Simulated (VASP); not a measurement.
# B3Cl2 in VASP: notebook, part 2 of 2

VASP 6.6.1.

### Step 4. Single point, PBE

This run uses another cell than the first one, of 17.25 Å³/atom.

INCAR

```
SYSTEM = B3Cl2
  ALGO = Fast
  EDIFF = 1E-7
  ENCUT = 520
  GGA = PE
  ISIF = 2
  ISMEAR = 0
  LASPH = .True.
  LCHARG = .False.
  LREAL = .False.
  LWAVE = .False.
  NBANDS = 20
  NELM = 100
  PREC = Accurate
  SIGMA = 0.1
```

KPOINTS

```
k-points
0
Gamma
  14 14 4
  0 0 0
```

POSCAR

```
B3Cl2
1.0
    1.5885833082     -2.8139746805      0.0000000000
    1.5885833082      2.8139746805      0.0000000000
    0.0000000000      0.0000000000      9.6470047381
B Cl
3 2
Direct
    0.5000000000      0.0000000000      0.0000000000
    0.0000000000      0.5000000000      0.0000000000
    0.5000000000      0.5000000000      0.5000000000
    0.5000000000      0.5000000000      0.6725434096
    0.5000000000      0.5000000000      0.3274565904
```

Potentials or basis: VASP PAW PBE potentials, release 64 (B, Cl).

Started as:

```sh
> cat potpaw_PBE.64/B/POTCAR potpaw_PBE.64/Cl/POTCAR > POTCAR
> mpirun -np 1 vasp_std > vasp.out
```

OUTCAR:

```text
SYSTEM = B3Cl2
   EDIFF = 1E-7
   ENCUT = 520
   GGA = PE
   ISIF = 2
   ISMEAR = 0
   LASPH = .True.
   LREAL = .False.
   NELM = 100
   PREC = Accurate

 ion  position               nearest neighbor table
   1  0.500  0.000  0.000-   2 1.59   2 1.59
   2  0.000  0.500  0.000-   1 1.59   1 1.59
   3  0.500  0.500  0.500-   4 1.66   5 1.66
   4  0.500  0.500  0.673-   3 1.66
   5  0.500  0.500  0.327-   3 1.66

  LATTYP: Found a base centered orthorhombic cell.
 ALAT       =     3.1771666164
 B/A-ratio  =     1.7713736925
 C/A-ratio  =     3.0363546842

  Lattice vectors:

 A1 = (   1.5885833082,  -2.8139746805,   0.0000000000)
 A2 = (   1.5885833082,   2.8139746805,   0.0000000000)
 A3 = (   0.0000000000,   0.0000000000,   9.6470047381)

Analysis of symmetry for initial positions (statically):
=====================================================================
 Subroutine PRICEL returns:
 Original cell was already a primitive cell.

 Routine SETGRP: Setting up the symmetry group for a
 base centered orthorhombic supercell.

 Subroutine GETGRP returns: Found  8 space group operations
 (whereof  8 operations were pure point group operations)
 out of a pool of  8 trial point group operations.

The static configuration has the point symmetry D_2h.

Analysis of symmetry for dynamics (positions and initial velocities):
=====================================================================
 Subroutine PRICEL returns:
 Original cell was already a primitive cell.

 Routine SETGRP: Setting up the symmetry group for a
 base centered orthorhombic supercell.

 Subroutine GETGRP returns: Found  8 space group operations
[... 124 lines left out ...]
   ISMEAR =     0;   SIGMA  =   0.10  broadening in eV -4-tet -1-fermi 0-gaus
   EFERMI_NEDOS =   21; number of points for ismear=-14 and -15
   IALGO  =     68    algorithm
   IMIX   =      4    mixing-type and parameters
     AMIX     =   0.40;   BMIX     =  1.00
     AMIX_MAG =   1.60;   BMIX_MAG =  1.00
  volume/ion in A,a.u.               =      17.25       116.41
  Fermi-wavevector in a.u.,A,eV,Ry     =   1.053739  1.991279 15.107457  1.110367
  Thomas-Fermi vector in A             =   2.188873
   LORBIT       =      0    0 simple, 1 ext, 2 COOP (PROOUT), +10 PAW based schemes
   GGA     = PE    functional components
   LHFCALC =     F    Hartree Fock is set to
   AEXX    =    0.0000 exact exchange contribution
   IVDW    =     0    specifies the selected vdW correction
   LEPSILON=     F    determine dielectric tensor
   LRPA    =     F    only Hartree local field effects (RPA)
 non-spin polarized calculation
 RMM-DIIS sequential band-by-band and
 Gauss-broadening in eV      SIGMA  =   0.10
  energy-cutoff  :      520.00
  volume of cell :       86.25
 maximum number of plane-waves:      2354
   NGX = 13   NGY = 13   NGZ = 35

 number of electron      22.9999996 magnetization

 Free energy of the ion-electron system (eV)
  ---------------------------------------------------
  ext. energy  EPLUGINS =         0.00000000
  ---------------------------------------------------
  free energy    TOTEN  =       -20.69904263 eV

  energy without entropy =      -20.69064118  energy(sigma->0) =      -20.69484190

 E-fermi :   2.9532     XC(G=0):  -8.9286

 val. band max:        2.9416662264   @ k =   0.2143   0.2143   0.0000
 cond. band min:       2.9676296485   @ k =  -0.4286   0.2857   0.0000
 fundamental gap:      0.0259634221
 Fermi energy:         2.9531893687

 k-point     1 :       0.0000    0.0000    0.0000
  band No.  band energies     occupation
      1     -16.0476      2.00000
      2     -15.6594      2.00000
      3      -7.1987      2.00000
      4      -6.2837      2.00000
      5      -5.2490      2.00000
      6      -1.2859      2.00000
[... 541 lines left out ...]
     19      10.6725      0.00000
     20      11.9520      0.00000

 [... further k-points ...]

------------------------ aborting loop because EDIFF is reached ----------------------------------------

  FORCE on cell =-STRESS in cart. coord.  units (eV):
  Direction    XX          YY          ZZ          XY          YZ          ZX
  --------------------------------------------------------------------------------------
  -------------------------------------------------------------------------------------
  Total       -0.0584435     -0.0537832     -0.3562923     -0.0000000      0.0000000      0.0000000
  in kB       -1.0856612     -0.9990897     -6.6185722     -0.0000000      0.0000000      0.0000000
  external PRESSURE =      -2.9011077 kB  Pullay stress =       0.0000000 kB

 VOLUME and BASIS-vectors are now :
 -----------------------------------------------------------------------------
  energy-cutoff  :      520.00
  volume of cell :       86.25
      direct lattice vectors                 reciprocal lattice vectors
     1.588583308 -2.813974680  0.000000000     0.314745848 -0.177684612  0.000000000
     1.588583308  2.813974680  0.000000000     0.314745848  0.177684612  0.000000000
     0.000000000  0.000000000  9.647004738     0.000000000  0.000000000  0.103659118

 POSITION                                       TOTAL-FORCE (eV/Angst)
 -----------------------------------------------------------------------------------
      0.79429     -1.40699      0.00000         0.000000      0.000000      0.000000
      0.79429      1.40699      0.00000         0.000000     -0.000000      0.000000
      1.58858      0.00000      4.82350         0.000000      0.000000      0.000000
      1.58858      0.00000      6.48803         0.000000      0.000000     -0.099613
      1.58858      0.00000      3.15898        -0.000000      0.000000      0.099613
 -----------------------------------------------------------------------------------
    total drift:                               -0.000000     -0.000000      0.000000

  FREE ENERGIE OF THE ION-ELECTRON SYSTEM (eV)
  ---------------------------------------------------
  free  energy   TOTEN  =       -20.6990426267 eV

  energy  without entropy=      -20.6906411768  energy(sigma->0) =      -20.69484190
```

OSZICAR:

```text
N       E                     dE             d eps       ncg     rms          rms(c)
DAV:   1     0.100708114997E+03    0.10071E+03   -0.99989E+03  6840   0.966E+02
DAV:   2    -0.163352644704E+02   -0.11704E+03   -0.11236E+03  9136   0.186E+02
DAV:   3    -0.240462687603E+02   -0.77110E+01   -0.76615E+01  8696   0.491E+01
DAV:   4    -0.241355468611E+02   -0.89278E-01   -0.89235E-01  9044   0.603E+00
DAV:   5    -0.241369734969E+02   -0.14266E-02   -0.14265E-02  8660   0.772E-01    0.158E+01
RMM:   6    -0.209743158661E+02    0.31627E+01   -0.16264E+00  7472   0.463E+00    0.998E+00
RMM:   7    -0.207982274835E+02    0.17609E+00   -0.87499E-01  7752   0.378E+00    0.439E+00
RMM:   8    -0.207434887320E+02    0.54739E-01   -0.28910E-01  8223   0.250E+00    0.136E+00
RMM:   9    -0.207317680648E+02    0.11721E-01   -0.55617E-02  7734   0.118E+00    0.689E-01
RMM:  10    -0.207014207614E+02    0.30347E-01   -0.77349E-03  8364   0.445E-01    0.248E-01
RMM:  11    -0.206992213867E+02    0.21994E-02   -0.60256E-03  8537   0.351E-01    0.124E-01
RMM:  12    -0.206992094246E+02    0.11962E-04   -0.64751E-04  8331   0.147E-01    0.864E-02
RMM:  13    -0.206991779868E+02    0.31438E-04   -0.27073E-04  8526   0.912E-02    0.729E-02
RMM:  14    -0.206990450548E+02    0.13293E-03   -0.16778E-04  8555   0.591E-02    0.121E-02
RMM:  15    -0.206990422017E+02    0.28531E-05   -0.23275E-05  8921   0.276E-02    0.710E-03
RMM:  16    -0.206990425338E+02   -0.33210E-06   -0.41872E-06  8956   0.111E-02    0.195E-03
RMM:  17    -0.206990426504E+02   -0.11662E-06   -0.64418E-07  7930   0.485E-03    0.104E-03
RMM:  18    -0.206990426267E+02    0.23644E-07   -0.19409E-07  6170   0.239E-03
   1 F= -.20699043E+02 E0= -.20694842E+02  d E =-.840145E-02
```

It took 8.7 min on 1 thread of AMD EPYC 9755, shared host; peak memory 0.32 GiB.

Results:

```yaml
Free_energy: -20.6990 eV
Pressure: -0.3 GPa
Largest_force: 0.100 eV/Å
Band_gap_on_the_k_mesh: zero (an odd number of electrons rules out a gap without spin polarisation)
```

Forces in eV/Å, atoms in the order of the input:
```
B    0.000  0.000  0.000
B    0.000  0.000  0.000
B    0.000  0.000  0.000
Cl   0.000  0.000 -0.100
Cl   0.000  0.000  0.100
```

Levels at points of the mesh, in eV from the Fermi level:
```csv
k point,band 9,band 10,band 11,band 12,band 13,band 14
"(0.00, 0.00, 0.00)",-3.21,-2.63,-2.08,1.19,2.59,3.35
"(0.50, 0.00, 0.00)",-5.04,-4.07,-0.60,1.80,1.94,2.28
"(0.50, 0.50, 0.00)",-3.89,-3.72,-3.29,-0.60,-0.60,2.64
"(0.00, 0.00, 0.50)",-3.21,-2.62,-2.34,1.64,2.61,3.33
"(0.50, 0.00, 0.50)",-5.04,-4.07,-0.75,1.65,2.07,2.45
"(0.50, 0.50, 0.50)",-3.90,-3.69,-3.28,-1.24,0.14,2.65
```

Caveat: this functional lacks dispersion, which binds layers or chains, so the pressure and a relaxed spacing across them are unreliable; an odd number of electrons without spin polarisation forces a metal; a magnetic or distorted state may lie lower.

### Step 5. Overview

| cell | k mesh | cutoff (eV) | gap on the mesh (eV) | pressure (GPa) | largest force (eV/Å) |
| --- | --- | --- | --- | --- | --- |
| a = 3.278, b = 3.278, c = 9.645 Å, angles 90.0, 90.0, 122.2°, 5 atoms, atomic positions A | 6 × 6 × 2 | 500 | none | -0.2 | 0.06 |
| a = 9.449, b = 3.321, c = 3.321 Å, angles 56.8, 90.0, 90.0°, 5 atoms, atomic positions B | 4 × 4 × 4 | 520 | none | -0.2 | 0.09 |
| a = 3.231, b = 3.231, c = 9.647 Å, angles 90.0, 90.0, 121.1°, 5 atoms, atomic positions C | 14 × 14 × 4 | 520 | none | -0.3 | 0.10 |

Alike in all rows: task single point; level PBE; potentials or basis VASP PAW PBE potentials, release 64 (B, Cl); no spin polarisation; smearing gaussian 0.1 eV.

Caveats: some runs use coarse meshes; this functional lacks dispersion, which binds layers or chains, so the pressure and a relaxed spacing across them are unreliable; an odd number of electrons without spin polarisation forces a metal; a magnetic or distorted state may lie lower.

Absolute energies hang on the potentials; compare differences alone.

The gap in the log of VASP goes by the Fermi energy; the results here count the filled bands.